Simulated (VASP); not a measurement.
# Ti3H in VASP: a series of runs

Runs on Ti3H. Level: PBE. Tasks: single point.

Program: VASP 6.6.1. These are calculated values, not measurements. Logs are shortened: lines on timing, memory, paths and dates and some standing lists are left out, and cuts for length are marked.

**1. The cell of the first run**

The cell holds a slab with vacuum, 8 atoms: a = 4.604 Å, b = 4.604 Å, c = 22.497 Å, α = 90.00°, β = 90.00°, γ = 120.00°.

**2. Single point, PBE**

The input, INCAR:

```
  PREC = Accurate
  ENCUT = 520
  EDIFF = 1E-6
  ISMEAR = 0
  SIGMA = 0.1
  LREAL = False
  LASPH = True
  NELM = 100
  ALGO = Normal
  ISIF = 2
  LWAVE = False
  LCHARG = False
  LDIPOL = True
  IDIPOL = 3
  DIPOL = 0.5 0.5 0.343
  GGA = PE
  NBANDS = 47
```

The input, KPOINTS:

```
Automatic mesh
0
Gamma
  6 6 1
```

The input, POSCAR:

```
Ti3H
1.0
    4.6037402166      0.0000000000      0.0000000000
   -2.3018701083      3.9869559800      0.0000000000
    0.0000000000      0.0000000000     22.4968207969
Ti H
6 2
Direct
    0.6666666667      0.3333333333      0.1778029010
    0.3333333333      0.6666666667      0.2195747826
    0.0000000000      0.0000000000      0.2613466643
    0.6666666667      0.3333333333      0.2980472831
    0.3333333333      0.6666666667      0.3304570154
    0.0000000000      0.0000000000      0.3776898467
    0.2757079166      0.7242920834      0.5377124575
    0.3909587501      0.6090412499      0.5377124575
```

Potentials or basis: VASP PAW PBE potentials, release 64 (Ti_sv, H).

Run with:

```
$ cat potpaw_PBE.64/Ti_sv/POTCAR potpaw_PBE.64/H/POTCAR > POTCAR
$ mpirun -np 1 vasp_std > vasp.out
```

OUTCAR:

```text
PREC = Accurate
   ENCUT = 520
   EDIFF = 1E-6
   ISMEAR = 0
   LREAL = False
   LASPH = True
   NELM = 100
   ISIF = 2
   GGA = PE

 ion  position               nearest neighbor table
   1  0.667  0.333  0.178-   4 2.71   2 2.82   2 2.82   2 2.82
   2  0.333  0.667  0.220-   5 2.49   1 2.82   1 2.82   3 2.82   1 2.82   3 2.82   3 2.82
   3  0.000  0.000  0.261-   6 2.62   4 2.78   4 2.78   4 2.78   2 2.82   2 2.82   2 2.82
   4  0.667  0.333  0.298-   1 2.71   5 2.76   5 2.76   5 2.76   3 2.78   3 2.78   3 2.78
   5  0.333  0.667  0.330-   2 2.49   4 2.76   4 2.76   4 2.76   6 2.86   6 2.86   6 2.86
   6  0.000  0.000  0.378-   3 2.62   5 2.86   5 2.86   5 2.86
   7  0.276  0.724  0.538-
   8  0.391  0.609  0.538-

  LATTYP: Found a hexagonal cell.
 ALAT       =     4.6037402166
 C/A-ratio  =     4.8866399359

  Lattice vectors:

 A1 = (   4.6037402166,   0.0000000000,   0.0000000000)
 A2 = (  -2.3018701083,   3.9869559800,   0.0000000000)
 A3 = (   0.0000000000,   0.0000000000,  22.4968207969)

Analysis of symmetry for initial positions (statically):
=====================================================================
 Subroutine PRICEL returns:
 Original cell was already a primitive cell.

 Routine SETGRP: Setting up the symmetry group for a
 hexagonal supercell.

 Subroutine GETGRP returns: Found  2 space group operations
 (whereof  2 operations were pure point group operations)
 out of a pool of 24 trial point group operations.

The static configuration has the point symmetry C_1h.

Analysis of symmetry for dynamics (positions and initial velocities):
=====================================================================
 Subroutine PRICEL returns:
 Original cell was already a primitive cell.

 Routine SETGRP: Setting up the symmetry group for a
 hexagonal supercell.

 Subroutine GETGRP returns: Found  2 space group operations
 (whereof  2 operations were pure point group operations)
 out of a pool of 24 trial point group operations.

The dynamic configuration has the point symmetry C_1h.

 Subroutine INISYM returns: Found  2 space group operations
 (whereof  2 operations are pure point group operations),
 and found     1 'primitive' translations

----------------------------------------------------------------------------------------

                                     Primitive cell

  volume of cell :     412.9271

  direct lattice vectors                    reciprocal lattice vectors
     4.603740217  0.000000000  0.000000000     0.217214689  0.125408959  0.000000000
    -2.301870108  3.986955980  0.000000000     0.000000000  0.250817918  0.000000000
     0.000000000  0.000000000 22.496820797     0.000000000  0.000000000  0.044450725

  length of vectors
     4.603740217  4.603740217 22.496820797     0.250817918  0.250817918  0.044450725

  position of ions in fractional coordinates (direct lattice)
     0.666666667  0.333333333  0.177802901
     0.333333333  0.666666667  0.219574783
     0.000000000  0.000000000  0.261346664
     0.666666667  0.333333333  0.298047283
     0.333333333  0.666666667  0.330457015
     0.000000000  0.000000000  0.377689847
     0.275707917  0.724292083  0.537712457
     0.390958750  0.609041250  0.537712457

  ion indices of the primitive-cell ions
   primitive index   ion index
                 1           1
                 2           2
                 3           3
                 4           4
                 5           5
                 6           6
                 7           7
                 8           8

----------------------------------------------------------------------------------------

 KPOINTS: Automatic mesh

Automatic generation of k-mesh.
 Grid dimensions read from file:
 generate k-points for:    6    6    1

 Generating k-lattice:

  Cartesian coordinates                     Fractional coordinates (reciprocal lattice)
     0.036202448  0.020901493  0.000000000     0.166666667  0.000000000  0.000000000
     0.000000000  0.041802986  0.000000000     0.000000000  0.166666667  0.000000000
     0.000000000  0.000000000  0.044450725     0.000000000  0.000000000  1.000000000

  Length of vectors
     0.041802986  0.041802986  0.044450725

  Shift w.r.t. Gamma in fractional coordinates (k-lattice)
     0.000000000  0.000000000  0.000000000

 Subroutine IBZKPT returns following result:
 ===========================================

 Found     13 irreducible k-points:

 Following reciprocal coordinates:
            Coordinates               Weight
  0.000000  0.000000  0.000000      1.000000
  0.166667  0.000000  0.000000      4.000000
 -0.166667  0.166667  0.000000      2.000000
  0.333333  0.000000  0.000000      4.000000
 -0.333333  0.333333  0.000000      2.000000
  0.500000  0.000000  0.000000      2.000000
  0.500000  0.500000  0.000000      1.000000
  0.166667  0.166667  0.000000      2.000000
 -0.166667  0.333333  0.000000      4.000000
  0.333333  0.166667  0.000000      4.000000
 -0.166667  0.500000  0.000000      4.000000
  0.500000  0.333333  0.000000      4.000000
  0.333333  0.333333  0.000000      2.000000
   k-points           NKPTS =     13   k-points in BZ     NKDIM =     13   number of bands    NBANDS=     47
   number of dos      NEDOS =    301   number of ions     NIONS =      8
   total plane-waves  NPLWV = 217728
   dimension x,y,z NGX =    36 NGY =   36 NGZ =  168
   dimension x,y,z NGXF=    72 NGYF=   72 NGZF=  336
   ions per type =               6   2
   NGX,Y,Z   is equivalent  to a cutoff of  13.00, 13.00, 12.41 a.u.
   NGXF,Y,Z  is equivalent  to a cutoff of  26.00, 26.00, 24.83 a.u.
 SYSTEM =  unknown system
   PREC   = accura    normal or accurate (medium, high low for compatibility)
   ISTART =      0    job   : 0-new  1-cont  2-samecut
   ICHARG =      2    charge: 1-file 2-atom 10-const
   ISPIN  =      1    spin polarized calculation?
   LNONCOLLINEAR =      F non collinear calculations
   LSORBIT =      F    spin-orbit coupling
   LASPH  =      T    aspherical Exc in radial PAW
   ENCUT  =  520.0 eV  38.22 Ry    6.18 a.u.   8.56  8.56 41.83*2*pi/ulx,y,z
   NELM   =    100;   NELMIN=  2; NELMDL= -5     # of ELM steps
   EDIFF  = 0.1E-05   stopping-criterion for ELM
   LREAL  =      F    real-space projection
   EDIFFG = 0.1E-04   stopping-criterion for IOM
   NSW    =      0    number of steps for IOM
   IBRION =     -1    ionic relax: 0-MD 1-quasi-New 2-CG
   NFREE  =      0    steps in history (QN), initial steepest desc. (CG)
   ISIF   =      2    stress and relaxation
   ISYM   =      2    0-nonsym 1-usesym 2-fastsym
   POTIM  = 0.5000    time-step for ionic-motion
   TEBEG  =    0.0;   TEEND  =   0.0 temperature during run
   PSTRESS=    0.0 pullay stress
   NELECT =      74.0000    total number of electrons
   NUPDOWN=      -1.0000    fix difference up-down
   EMIN   =  10.00;   EMAX   =-10.00  energy-range for DOS
   EFERMI =   0.00;   METHOD = LEGACY
   ISMEAR =     0;   SIGMA  =   0.10  broadening in eV -4-tet -1-fermi 0-gaus
   EFERMI_NEDOS =   21; number of points for ismear=-14 and -15
   IALGO  =     38    algorithm
   IMIX   =      4    mixing-type and parameters
     AMIX     =   0.40;   BMIX     =  1.00
     AMIX_MAG =   1.60;   BMIX_MAG =  1.00
  volume/ion in A,a.u.               =      51.62       348.32
  Fermi-wavevector in a.u.,A,eV,Ry     =   0.922984  1.744187 11.590801  0.851900
  Thomas-Fermi vector in A             =   2.048571
   LORBIT       =      0    0 simple, 1 ext, 2 COOP (PROOUT), +10 PAW based schemes
   GGA     = PE    functional components
   LHFCALC =     F    Hartree Fock is set to
   AEXX    =    0.0000 exact exchange contribution
   IVDW    =     0    specifies the selected vdW correction
   LEPSILON=     F    determine dielectric tensor
   LRPA    =     F    only Hartree local field effects (RPA)
 non-spin polarized calculation
 Gauss-broadening in eV      SIGMA  =   0.10
  energy-cutoff  :      520.00
  volume of cell :      412.93
 maximum number of plane-waves:     11163
 NGX is ok and might be reduce to    36

 dipolmoment           0.000000      0.000000      0.102462 electrons x Angstroem

 number of electron      73.9999981 magnetization

 dipolmoment           0.000000      0.000000     -0.013425 electrons x Angstroem

 Free energy of the ion-electron system (eV)
  ---------------------------------------------------
  ext. energy  EPLUGINS =         0.00000000
  ---------------------------------------------------
  free energy    TOTEN  =       -48.17324886 eV

  energy without entropy =      -48.10608132  energy(sigma->0) =      -48.13966509

 E-fermi :  -0.2843     XC(G=0):  -4.2735

 val. band max:       -0.3023451277   @ k =   0.3333   0.3333   0.0000
 cond. band min:      -0.2805692573   @ k =   0.3333   0.3333   0.0000
 fundamental gap:      0.0217758704
 Fermi energy:        -0.2842533443

 k-point     1 :       0.0000    0.0000    0.0000
  band No.  band energies     occupation
      1     -57.3487      2.00000
      2     -57.3317      2.00000
      3     -56.7625      2.00000
      4     -56.6448      2.00000
      5     -56.5848      2.00000
      6     -56.4921      2.00000
[... 39 lines left out ...]
     46       1.5224      0.00000
     47       1.6026      0.00000

 k-point     2 :       0.1667    0.0000    0.0000
  band No.  band energies     occupation
      1     -57.3481      2.00000
      2     -57.3313      2.00000
      3     -56.7531      2.00000
      4     -56.6482      2.00000
      5     -56.5893      2.00000
      6     -56.4948      2.00000
[... 542 lines left out ...]
 k-point    13 :       0.3333    0.3333    0.0000
  band No.  band energies     occupation
      1     -57.3461      2.00000
      2     -57.3297      2.00000
      3     -56.7029      2.00000
      4     -56.6717      2.00000
      5     -56.6118      2.00000
      6     -56.5035      2.00000
[... 39 lines left out ...]
     46       1.0518      0.00000
     47       1.1591      0.00000

------------------------ aborting loop because EDIFF is reached ----------------------------------------

 vacuum level on the upper side and lower side of the slab       (xc-potential included)        -0.220        -0.077

  FORCE on cell =-STRESS in cart. coord.  units (eV):
  Direction    XX          YY          ZZ          XY          YZ          ZX
  --------------------------------------------------------------------------------------
  -------------------------------------------------------------------------------------
  Total       -6.3418875     -4.7261363     -0.7970574      1.3992817     -0.0144942      0.0251047
  in kB      -24.6068329    -18.3376392     -3.0926214      5.4292811     -0.0562381      0.0974076
  external PRESSURE =     -15.3456978 kB  Pullay stress =       0.0000000 kB

 VOLUME and BASIS-vectors are now :
 -----------------------------------------------------------------------------
  energy-cutoff  :      520.00
  volume of cell :      412.93
      direct lattice vectors                 reciprocal lattice vectors
     4.603740217  0.000000000  0.000000000     0.217214689  0.125408959  0.000000000
    -2.301870108  3.986955980  0.000000000     0.000000000  0.250817918  0.000000000
     0.000000000  0.000000000 22.496820797     0.000000000  0.000000000  0.044450725

 POSITION                                       TOTAL-FORCE (eV/Angst)
 -----------------------------------------------------------------------------------
      2.30187      1.32899      4.00000         0.000541     -0.000312      0.137067
     -0.00000      2.65797      4.93973        -0.000413      0.000238      0.491123
      0.00000      0.00000      5.87947        -0.000359      0.000207     -0.580230
      2.30187      1.32899      6.70512        -0.000171      0.000099     -0.032774
     -0.00000      2.65797      7.43423         0.000242     -0.000140      0.004068
      0.00000      0.00000      8.49682        -0.006806      0.003929     -0.032519
     -0.39794      2.88772     12.09682         3.049611     -1.760694      0.007520
      0.39794      2.42822     12.09682        -3.042646      1.756673      0.005746
 -----------------------------------------------------------------------------------
    total drift:                               -0.000001      0.000001      0.000511

  FREE ENERGIE OF THE ION-ELECTRON SYSTEM (eV)
  ---------------------------------------------------
  free  energy   TOTEN  =       -48.1732488603 eV

  energy  without entropy=      -48.1060813189  energy(sigma->0) =      -48.13966509

 vacuum level on the upper side and lower side of the slab         2.888         3.027
```

Wall time 7 min (1 thread of AMD EPYC 9R45 (Zen 5), shared host); peak memory 0.53 GiB.

Results:

- Free energy: -48.1732 eV
- Largest force: 3.521 eV/Å
- Band gap on the k mesh: zero (bands 37 and 38 overlap by 0.25 eV)

Forces on the atoms (eV/Å):
```
Ti   0.001  0.000  0.137
Ti   0.000  0.000  0.491
Ti   0.000  0.000 -0.580
Ti   0.000  0.000 -0.033
Ti   0.000  0.000  0.004
Ti  -0.007  0.004 -0.033
H    3.050 -1.761  0.008
H   -3.043  1.757  0.006
```

Levels at points of the mesh, in eV from the Fermi level:
```tsv
k point	band 34	band 35	band 36	band 37	band 38	band 39	band 40	band 41
(0.00, 0.00, 0.00)	-0.45	-0.45	-0.16	-0.16	-0.13	0.04	0.04	0.55
(0.50, 0.00, 0.00)	-0.37	-0.32	-0.27	-0.11	0.05	0.10	0.41	0.62
(0.50, 0.50, 0.00)	-0.37	-0.32	-0.27	-0.11	0.05	0.10	0.41	0.60
```

**3. Single point, PBE**

The input, INCAR:

```
ALGO     = Normal         # electronic algorithm
DIPOL    = 0.5 0.5 0.318
EDIFF    = 1E-6           # SCF threshold, eV
ENCUT    = 520            # plane-wave cutoff, eV
GGA      = PE             # functional
IDIPOL   = 3            
ISIF     = 2              # what is computed and relaxed
ISMEAR   = 0              # smearing method
LASPH    = T              # aspherical terms in the spheres
LCHARG   = F              # write CHGCAR
LDIPOL   = T            
LREAL    = F              # projectors in reciprocal space
LWAVE    = F              # write WAVECAR
NBANDS   = 47             # bands
NELM     = 80             # most SCF steps
PREC     = Accurate       # precision mode
SIGMA    = 0.1            # smearing width, eV
```

The input, KPOINTS:

```
k-points
0
Gamma
  6 6 1
```

Edit POSCAR of step 2 so:

```diff
@@ -14,3 +14,3 @@
     0.0000000000      0.0000000000      0.3776898467
-    0.2757079166      0.7242920834      0.5377124575
-    0.3909587501      0.6090412499      0.5377124575
+    0.2863049736      0.7136950264      0.4403653692
+    0.3803616930      0.6196383070      0.4403653692
```

Potentials or basis: VASP PAW PBE potentials, release 64 (Ti_sv, H).

Run with:

```
$ cat potpaw_PBE.64/Ti_sv/POTCAR potpaw_PBE.64/H/POTCAR > POTCAR
$ mpirun -np 1 vasp_std > vasp.out
```

It took 6.3 min on 1 thread of Intel Xeon 6975P-C (Granite Rapids), shared host; peak memory 0.55 GiB.

It converged, with:

| Item | Value |
| --- | --- |
| Free energy | -48.3427 eV |
| Largest force | 1.380 eV/Å |
| Band gap on the k mesh | zero (bands 37 and 38 overlap by 0.26 eV) |

Forces in eV/Å, atoms in the order of the input:
```
Ti   0.007 -0.004  0.074
Ti  -0.011  0.006  0.329
Ti  -0.012  0.007 -0.326
Ti  -0.001  0.001 -0.038
Ti  -0.012  0.007  0.751
Ti  -0.061  0.035 -0.558
H   -1.100  0.635 -0.103
H    1.190 -0.687 -0.130
```

Levels at points of the mesh, in eV from the Fermi level:
```csv
k point,band 34,band 35,band 36,band 37,band 38,band 39,band 40,band 41
"(0.00, 0.00, 0.00)",-0.48,-0.47,-0.39,-0.29,-0.18,-0.01,0.00,0.53
"(0.50, 0.00, 0.00)",-0.39,-0.33,-0.26,-0.08,0.01,0.34,0.35,0.50
"(0.50, 0.50, 0.00)",-0.39,-0.34,-0.26,-0.08,0.02,0.34,0.37,0.44
```

**4. Single point, PBE**

The input, INCAR:

```
  ALGO = Normal
  DIPOL = 0.5 0.5 0.325
  EDIFF = 1E-7
  ENCUT = 520
  GGA = PE
  IDIPOL = 3
  ISIF = 2
  ISMEAR = 0
  LASPH = T
  LCHARG = F
  LDIPOL = T
  LREAL = F
  LWAVE = F
  NBANDS = 47
  NELM = 60
  PREC = Accurate
  SIGMA = 0.1
```

KPOINTS is that of step 3.

Edit POSCAR of step 3 so:

```diff
@@ -14,3 +14,3 @@
     0.0000000000      0.0000000000      0.3776898467
-    0.2863049736      0.7136950264      0.4403653692
-    0.3803616930      0.6196383070      0.4403653692
+    0.2863049736      0.7136950264      0.4688138334
+    0.3803616930      0.6196383070      0.4688138334
```

Run with:

```
$ cat potpaw_PBE.64/Ti_sv/POTCAR potpaw_PBE.64/H/POTCAR > POTCAR
$ mpirun -np 1 vasp_std > vasp.out
```

Run time: 6.7 min. Hardware: 1 thread of Intel Xeon 6975P-C (Granite Rapids), shared host; peak memory 0.56 GiB.

It converged, with:

```yaml
Free_energy: -48.3639 eV
Largest_force: 0.491 eV/Å
Band_gap_on_the_k_mesh: zero (bands 37 and 38 overlap by 0.24 eV)
```

Forces on the atoms (eV/Å):
```
Ti   0.005 -0.003  0.128
Ti  -0.005  0.003  0.491
Ti  -0.006  0.003 -0.454
Ti   0.000  0.000  0.019
Ti   0.001  0.000  0.010
Ti  -0.039  0.023 -0.380
H   -0.257  0.149  0.098
H    0.302 -0.174  0.090
```

Levels at points of the mesh, in eV from the Fermi level:
```
           k point  band 34  band 35  band 36  band 37  band 38  band 39  band 40  band 41
(0.00, 0.00, 0.00)    -0.45    -0.45    -0.23    -0.21    -0.15     0.02     0.02     0.55
(0.50, 0.00, 0.00)    -0.37    -0.31    -0.26    -0.10     0.04     0.18     0.39     0.54
(0.50, 0.50, 0.00)    -0.37    -0.32    -0.27    -0.10     0.04     0.17     0.39     0.48
```

**5. Single point, PBE**

The input, INCAR:

```
PREC     = Accurate       # precision mode
ENCUT    = 520            # plane-wave cutoff, eV
EDIFF    = 1E-6           # SCF threshold, eV
ISMEAR   = 0              # smearing method
SIGMA    = 0.1            # smearing width, eV
LREAL    = False          # projectors in reciprocal space
LASPH    = True           # aspherical terms in the spheres
NELM     = 100            # most SCF steps
ALGO     = Normal         # electronic algorithm
ISIF     = 2              # what is computed and relaxed
LWAVE    = False          # write WAVECAR
LCHARG   = False          # write CHGCAR
LDIPOL   = True         
IDIPOL   = 3            
DIPOL    = 0.5 0.5 0.336
GGA      = PE             # functional
NBANDS   = 47             # bands
```

The input, KPOINTS:

```
Automatic mesh
0
Gamma
  6 6 1
```

Edit POSCAR of step 4 so:

```diff
@@ -14,3 +14,3 @@
     0.0000000000      0.0000000000      0.3776898467
-    0.2863049736      0.7136950264      0.4688138334
-    0.3803616930      0.6196383070      0.4688138334
+    0.2863049736      0.7136950264      0.5110420224
+    0.3803616930      0.6196383070      0.5110420224
```

Run with:

```
$ cat potpaw_PBE.64/Ti_sv/POTCAR potpaw_PBE.64/H/POTCAR > POTCAR
$ mpirun -np 1 vasp_std > vasp.out
```

Run time: 6 min. Hardware: 1 thread of Intel Xeon 6975P-C (Granite Rapids), shared host; peak memory 0.56 GiB.

Results (log left out):

| Quantity | Value |
| --- | --- |
| Free energy | -48.5008 eV |
| Largest force | 0.565 eV/Å |
| Band gap on the k mesh | zero (bands 37 and 38 overlap by 0.25 eV) |

Forces on the atoms (eV/Å):
```
Ti   0.001 -0.001  0.136
Ti  -0.001  0.000  0.496
Ti  -0.001  0.000 -0.565
Ti   0.000  0.000 -0.021
Ti   0.001  0.000 -0.014
Ti  -0.012  0.007 -0.101
H   -0.013  0.008  0.036
H    0.026 -0.015  0.033
```

Levels at points of the mesh, in eV from the Fermi level:
| k point | band 35 | band 36 | band 37 | band 38 | band 39 | band 40 |
| --- | --- | --- | --- | --- | --- | --- |
| (0.00, 0.00, 0.00) | -0.45 | -0.17 | -0.17 | -0.13 | 0.04 | 0.04 |
| (0.50, 0.00, 0.00) | -0.32 | -0.27 | -0.11 | 0.05 | 0.11 | 0.40 |
| (0.50, 0.50, 0.00) | -0.32 | -0.27 | -0.11 | 0.05 | 0.11 | 0.40 |

(Part 1 of 2 ends here.)

The gap in the log of VASP goes by the Fermi energy; the results here count the filled bands.